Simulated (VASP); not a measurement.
# Zn (P6_3/mmc) in VASP: further runs

Runs on Zn. Level: PBE. Tasks: single point, relaxation of cell and atoms.

Program: VASP 6.6.1. These are calculated values, not measurements. Logs are shortened: lines on timing, memory, paths and dates and some standing lists are left out, and cuts for length are marked.

### Step 1. The cell of the first run

Symmetry: P6_3/mmc, No. 194, hexagonal system. The conventional cell has a = 2.675 Å, b = 2.675 Å, c = 4.855 Å, α = 90.00°, β = 90.00°, γ = 120.00°. Within 3.5 Å of Zn (site symmetry -6m2) lie 12 Zn at 2.68 to 2.88 Å.

### Step 2. Single point, PBE

Input file INCAR:

```
SYSTEM = Zn
ALGO = Normal
EDIFF = 1E-6
ENCUT = 500
GGA = PE
GGA_COMPAT = .False.
ISIF = 2
ISMEAR = 0
LASPH = .True.
LCHARG = .True.
LELF = .True.
LREAL = .False.
LVHAR = .True.
LWAVE = .False.
NBANDS = 19
NELM = 120
PREC = Accurate
SIGMA = 0.05
```

Input file KPOINTS:

```
k-points
0
Gamma
  14 14 8
  0 0 0
```

Input file POSCAR:

```
Zn
1.0
    2.6752257719      0.0000000000      0.0000000000
   -1.3376128860      2.3168134793      0.0000000000
    0.0000000000      0.0000000000      4.8550520606
Zn
2
Direct
    0.3333333333      0.6666666667      0.7500000000
    0.6666666667      0.3333333333      0.2500000000
```

Potentials or basis: VASP PAW PBE potentials, release 64 (Zn).

The run is started by

```bash
$ cat potpaw_PBE.64/Zn/POTCAR > POTCAR
$ mpirun -np 1 vasp_std > vasp.out
```

OUTCAR:

```text
SYSTEM = Zn
   EDIFF = 1E-6
   ENCUT = 500
   GGA = PE
   ISIF = 2
   ISMEAR = 0
   LASPH = .True.
   LREAL = .False.
   NELM = 120
   PREC = Accurate

 ion  position               nearest neighbor table
   1  0.333  0.667  0.750-   2 2.88   2 2.88   2 2.88   2 2.88   2 2.88   2 2.88
   2  0.667  0.333  0.250-   1 2.88   1 2.88   1 2.88   1 2.88   1 2.88   1 2.88

  LATTYP: Found a hexagonal cell.
 ALAT       =     2.6752257719
 C/A-ratio  =     1.8148195609

  Lattice vectors:

 A1 = (   2.6752257719,   0.0000000000,   0.0000000000)
 A2 = (  -1.3376128860,   2.3168134793,   0.0000000000)
 A3 = (   0.0000000000,   0.0000000000,   4.8550520606)

Analysis of symmetry for initial positions (statically):
=====================================================================
 Subroutine PRICEL returns:
 Original cell was already a primitive cell.

 Routine SETGRP: Setting up the symmetry group for a
 hexagonal supercell.

 Subroutine GETGRP returns: Found 24 space group operations
 (whereof 12 operations were pure point group operations)
 out of a pool of 24 trial point group operations.

The static configuration has the point symmetry D_3d.
 The point group associated with its full space group is D_6h.

Analysis of symmetry for dynamics (positions and initial velocities):
=====================================================================
 Subroutine PRICEL returns:
 Original cell was already a primitive cell.

 Routine SETGRP: Setting up the symmetry group for a
 hexagonal supercell.

 Subroutine GETGRP returns: Found 24 space group operations
 (whereof 12 operations were pure point group operations)
 out of a pool of 24 trial point group operations.

The dynamic configuration has the point symmetry D_3d.
 The point group associated with its full space group is D_6h.

 Subroutine INISYM returns: Found 24 space group operations
 (whereof 12 operations are pure point group operations),
 and found     1 'primitive' translations

----------------------------------------------------------------------------------------

                                     Primitive cell

  volume of cell :      30.0916

  direct lattice vectors                    reciprocal lattice vectors
     2.675225772  0.000000000  0.000000000     0.373800227  0.215813662  0.000000000
    -1.337612886  2.316813479  0.000000000     0.000000000  0.431627323  0.000000000
[... 76 lines left out ...]
   PREC   = accura    normal or accurate (medium, high low for compatibility)
   ISTART =      0    job   : 0-new  1-cont  2-samecut
   ICHARG =      2    charge: 1-file 2-atom 10-const
   ISPIN  =      1    spin polarized calculation?
   LNONCOLLINEAR =      F non collinear calculations
   LSORBIT =      F    spin-orbit coupling
   LASPH  =      T    aspherical Exc in radial PAW
   ENCUT  =  500.0 eV  36.75 Ry    6.06 a.u.   4.88  4.88  8.85*2*pi/ulx,y,z
   NELM   =    120;   NELMIN=  2; NELMDL= -5     # of ELM steps
   EDIFF  = 0.1E-05   stopping-criterion for ELM
   LREAL  =      F    real-space projection
   EDIFFG = 0.1E-04   stopping-criterion for IOM
   NSW    =      0    number of steps for IOM
   IBRION =     -1    ionic relax: 0-MD 1-quasi-New 2-CG
   NFREE  =      0    steps in history (QN), initial steepest desc. (CG)
   ISIF   =      2    stress and relaxation
   ISYM   =      2    0-nonsym 1-usesym 2-fastsym
   POTIM  = 0.5000    time-step for ionic-motion
   TEBEG  =    0.0;   TEEND  =   0.0 temperature during run
   PSTRESS=    0.0 pullay stress
   NELECT =      24.0000    total number of electrons
   NUPDOWN=      -1.0000    fix difference up-down
   EMIN   =  10.00;   EMAX   =-10.00  energy-range for DOS
   EFERMI =   0.00;   METHOD = LEGACY
   ISMEAR =     0;   SIGMA  =   0.05  broadening in eV -4-tet -1-fermi 0-gaus
   EFERMI_NEDOS =   21; number of points for ismear=-14 and -15
   IALGO  =     38    algorithm
   IMIX   =      4    mixing-type and parameters
     AMIX     =   0.40;   BMIX     =  1.00
     AMIX_MAG =   1.60;   BMIX_MAG =  1.00
  volume/ion in A,a.u.               =      15.05       101.53
  Fermi-wavevector in a.u.,A,eV,Ry     =   1.518204  2.868989 31.360656  2.304943
  Thomas-Fermi vector in A             =   2.627356
   LORBIT       =      0    0 simple, 1 ext, 2 COOP (PROOUT), +10 PAW based schemes
   GGA     = PE    functional components
   LHFCALC =     F    Hartree Fock is set to
   AEXX    =    0.0000 exact exchange contribution
   IVDW    =     0    specifies the selected vdW correction
   LEPSILON=     F    determine dielectric tensor
   LRPA    =     F    only Hartree local field effects (RPA)
 non-spin polarized calculation
 Gauss-broadening in eV      SIGMA  =   0.05
  energy-cutoff  :      500.00
  volume of cell :       30.09
 maximum number of plane-waves:       784
 NGX is ok and might be reduce to    20

 number of electron      24.0000019 magnetization

 Free energy of the ion-electron system (eV)
  ---------------------------------------------------
  ext. energy  EPLUGINS =         0.00000000
  ---------------------------------------------------
  free energy    TOTEN  =        -2.21189192 eV

  energy without entropy =       -2.21117609  energy(sigma->0) =       -2.21153400

 E-fermi :   3.1726     XC(G=0): -11.6137

 val. band max:        3.1178331311   @ k =   0.3571   0.1429   0.1250
 cond. band min:       3.1768446476   @ k =   0.2143   0.1429   0.0000
 fundamental gap:      0.0590115165
 Fermi energy:         3.1726027807

 k-point     1 :       0.0000    0.0000    0.0000
  band No.  band energies     occupation
      1      -7.2917      2.00000
      2      -5.4191      2.00000
      3      -4.7159      2.00000
      4      -4.5097      2.00000
      5      -4.5097      2.00000
      6      -4.4530      2.00000
[... 505 lines left out ...]
      6      -4.5122      2.00000
[... 11 lines left out ...]
     18      10.5700      0.00000
     19      12.4090      0.00000

 [... further k-points ...]
[... 5 lines left out ...]
  --------------------------------------------------------------------------------------
  -------------------------------------------------------------------------------------
  Total        0.0691929      0.0691929      0.0457854     -0.0000000      0.0000000      0.0000000
  in kB        3.6840610      3.6840610      2.4377658     -0.0000000      0.0000000      0.0000000
  external PRESSURE =       3.2686293 kB  Pullay stress =       0.0000000 kB

 VOLUME and BASIS-vectors are now :
 -----------------------------------------------------------------------------
  energy-cutoff  :      500.00
  volume of cell :       30.09
      direct lattice vectors                 reciprocal lattice vectors
     2.675225772  0.000000000  0.000000000     0.373800227  0.215813662  0.000000000
    -1.337612886  2.316813479  0.000000000     0.000000000  0.431627323  0.000000000
     0.000000000  0.000000000  4.855052061     0.000000000  0.000000000  0.205971015

 POSITION                                       TOTAL-FORCE (eV/Angst)
 -----------------------------------------------------------------------------------
     -0.00000      1.54454      3.64129         0.000000     -0.000000      0.000000
      1.33761      0.77227      1.21376        -0.000000      0.000000      0.000000
 -----------------------------------------------------------------------------------
    total drift:                               -0.000000      0.000000     -0.000000

  FREE ENERGIE OF THE ION-ELECTRON SYSTEM (eV)
  ---------------------------------------------------
  free  energy   TOTEN  =        -2.2118919192 eV

  energy  without entropy=       -2.2111760893  energy(sigma->0) =       -2.21153400
```

stdout:

```text
POSCAR found type information on POSCAR Zn
 POSCAR found :  1 types and       2 ions
 scaLAPACK will be used
 LDA part: xc-table for (Slater+PW92), standard interpolation
 POSCAR, INCAR and KPOINTS ok, starting setup
 FFT: planning ... GRIDC
 FFT: planning ... GRID_SOFT
 FFT: planning ... GRID
 WAVECAR not read
 entering main loop
```

Run time: 36 s. Hardware: 1 thread of Intel Xeon (Emerald Rapids), shared host; peak memory 0.17 GiB.

What came out:

| Quantity | Value |
| --- | --- |
| Free energy | -2.2119 eV |
| Pressure | 0.3 GPa |
| Band gap on the k mesh | zero (bands 12 and 13 overlap by 4.09 eV) |

### Step 3. Relaxation of cell and atoms, PBE

This run uses another cell than the first one, of 15.13 Å³/atom.

Input file INCAR:

```
PREC = Accurate
ENCUT = 500
EDIFF = 1E-7
ISMEAR = 0
SIGMA = 0.05
LREAL = F
LASPH = T
NELM = 120
ALGO = Normal
ISIF = 3
LWAVE = F
LCHARG = F
GGA = PE
IBRION = 2
NSW = 80
EDIFFG = -0.01
GGA_COMPAT = F
NELMIN = 4
```

Input file KPOINTS:

```
Automatic mesh
0
Gamma
  14 14 8
```

Input file POSCAR:

```
Zn
1.0
    2.6600000000      0.0000000000      0.0000000000
   -1.3300000000      2.3036275741      0.0000000000
    0.0000000000      0.0000000000      4.9369600000
Zn
2
Direct
    0.3333333333      0.6666666667      0.7500000000
    0.6666666667      0.3333333333      0.2500000000
```

Potentials or basis: VASP PAW PBE potentials, release 64 (Zn).

The run is started by

```bash
$ cat potpaw_PBE.64/Zn/POTCAR > POTCAR
$ mpirun -np 1 vasp_std > vasp.out
```

OUTCAR:

```text
PREC = Accurate
   ENCUT = 500
   EDIFF = 1E-7
   ISMEAR = 0
   LREAL = F
   LASPH = T
   NELM = 120
   ISIF = 3
   GGA = PE
   IBRION = 2
   NSW = 80
   EDIFFG = -0.01
   NELMIN = 4

 ion  position               nearest neighbor table
   1  0.333  0.667  0.750-   2 2.91   2 2.91   2 2.91   2 2.91   2 2.91   2 2.91
   2  0.667  0.333  0.250-   1 2.91   1 2.91   1 2.91   1 2.91   1 2.91   1 2.91

  LATTYP: Found a hexagonal cell.
 ALAT       =     2.6600000000
 C/A-ratio  =     1.8560000000

  Lattice vectors:

 A1 = (   2.6600000000,   0.0000000000,   0.0000000000)
 A2 = (  -1.3300000000,   2.3036275741,   0.0000000000)
 A3 = (   0.0000000000,   0.0000000000,   4.9369600000)

Analysis of symmetry for initial positions (statically):
=====================================================================
 Subroutine PRICEL returns:
 Original cell was already a primitive cell.

 Routine SETGRP: Setting up the symmetry group for a
 hexagonal supercell.

 Subroutine GETGRP returns: Found 24 space group operations
 (whereof 12 operations were pure point group operations)
 out of a pool of 24 trial point group operations.

The static configuration has the point symmetry D_3d.
 The point group associated with its full space group is D_6h.

Analysis of symmetry for dynamics (positions and initial velocities):
=====================================================================
 Subroutine PRICEL returns:
 Original cell was already a primitive cell.

 Routine SETGRP: Setting up the symmetry group for a
 hexagonal supercell.

 Subroutine GETGRP returns: Found 24 space group operations
 (whereof 12 operations were pure point group operations)
 out of a pool of 24 trial point group operations.

The dynamic configuration has the point symmetry D_3d.
 The point group associated with its full space group is D_6h.

[... 121 lines left out ...]
  Thomas-Fermi vector in A             =   2.625030
   LORBIT       =      0    0 simple, 1 ext, 2 COOP (PROOUT), +10 PAW based schemes
   GGA     = PE    functional components
   LHFCALC =     F    Hartree Fock is set to
   AEXX    =    0.0000 exact exchange contribution
   IVDW    =     0    specifies the selected vdW correction
   LEPSILON=     F    determine dielectric tensor
   LRPA    =     F    only Hartree local field effects (RPA)
 conjugate gradient relaxation of ions
 non-spin polarized calculation
 Gauss-broadening in eV      SIGMA  =   0.05
  energy-cutoff  :      500.00
  volume of cell :       30.25
 maximum number of plane-waves:       780
 NGX is ok and might be reduce to    20

--------------------------------------- Ionic step        1  -------------------------------------------

 number of electron      23.9999986 magnetization

 Free energy of the ion-electron system (eV)
  ---------------------------------------------------
  ext. energy  EPLUGINS =         0.00000000
  ---------------------------------------------------
  free energy    TOTEN  =        -2.20830409 eV

  energy without entropy =       -2.20777045  energy(sigma->0) =       -2.20803727

------------------------ aborting loop because EDIFF is reached ----------------------------------------

  FORCE on cell =-STRESS in cart. coord.  units (eV):
  Direction    XX          YY          ZZ          XY          YZ          ZX
  --------------------------------------------------------------------------------------
  -------------------------------------------------------------------------------------
  Total        0.2157631      0.2157631     -0.2630307      0.0000000      0.0000000      0.0000000
  in kB       11.4270527     11.4270527    -13.9303982      0.0000000      0.0000000      0.0000000
  external PRESSURE =       2.9745691 kB  Pullay stress =       0.0000000 kB
[... 131 lines left out ...]
--------------------------------------- Ionic step        5  -------------------------------------------

 number of electron      24.0000014 magnetization

 Free energy of the ion-electron system (eV)
  ---------------------------------------------------
  ext. energy  EPLUGINS =         0.00000000
  ---------------------------------------------------
  free energy    TOTEN  =        -2.21200479 eV

  energy without entropy =       -2.21125936  energy(sigma->0) =       -2.21163207

 E-fermi :   3.1412     XC(G=0): -11.5892

 val. band max:        3.0879657042   @ k =   0.3571   0.1429   0.1250
 cond. band min:       3.1498970572   @ k =   0.2143   0.1429   0.0000
 fundamental gap:      0.0619313529
 Fermi energy:         3.1412365934

 k-point     1 :       0.0000    0.0000    0.0000
  band No.  band energies     occupation
      1      -7.2877      2.00000
      2      -5.4307      2.00000
      3      -4.7349      2.00000
      4      -4.5306      2.00000
      5      -4.5306      2.00000
      6      -4.4743      2.00000
[... 433 lines left out ...]
      3      -4.7318      2.00000
      4      -4.5557      2.00000
      5      -4.5524      2.00000
      6      -4.5327      2.00000
[... 8 lines left out ...]
     15       8.6760      0.00000
     16       8.8414      0.00000

 [... further k-points ...]
[... 5 lines left out ...]
  --------------------------------------------------------------------------------------
  -------------------------------------------------------------------------------------
  Total       -0.0066133     -0.0066133     -0.0117623     -0.0000000     -0.0000000      0.0000000
  in kB       -0.3504748     -0.3504748     -0.6233482     -0.0000000     -0.0000000      0.0000000
  external PRESSURE =      -0.4414326 kB  Pullay stress =       0.0000000 kB
[... 17 lines left out ...]
  FREE ENERGIE OF THE ION-ELECTRON SYSTEM (eV)
  ---------------------------------------------------
  free  energy   TOTEN  =        -2.2120047866 eV

  energy  without entropy=       -2.2112593623  energy(sigma->0) =       -2.21163207

 reached required accuracy - stopping structural energy minimisation
```

Run time: 2.2 min. Hardware: 1 thread of Intel Xeon (Emerald Rapids), shared host; peak memory 0.17 GiB.

Results:

```
Free energy                           : -2.2120 eV
Relaxed volume                        : 15.12 Å³/atom
Relaxed cell                          : a = 2.680 Å, b = 2.680 Å, c = 4.862 Å, α = 90.00°, β = 90.00°, γ = 120.00°
Space group after relaxing (to 0.1 Å) : P6_3/mmc (No. 194)
Energy gained by relaxing             : 1.9 meV/atom
Ionic steps                           : 5
Pressure after relaxing               : 0.0 GPa
Band gap on the k mesh                : zero (bands 12 and 13 overlap by 4.09 eV)
```

The path:
```csv
step,energy change (eV),largest force (eV/Å),pressure (GPa),volume (Å³)
1,0.0000,0.0000,0.30,30.25
2,-0.0028,0.0000,-0.27,30.37
3,-0.0032,0.0000,-0.48,30.44
4,-0.0032,0.0000,-0.51,30.45
5,-0.0037,0.0000,-0.04,30.23
```

Final structure:
```yaml
crystal:
  lattice:
    - [2.67955, 0.00000, 0.00000]
    - [-1.33978, 2.32056, 0.00000]
    - [0.00000, 0.00000, 4.86202]
  atoms:
    - { symbol: Zn, position: [0.33333, 0.66667, 0.75000] }
    - { symbol: Zn, position: [0.66667, 0.33333, 0.25000] }
```

The gap in the log of VASP goes by the Fermi energy; the results here count the filled bands.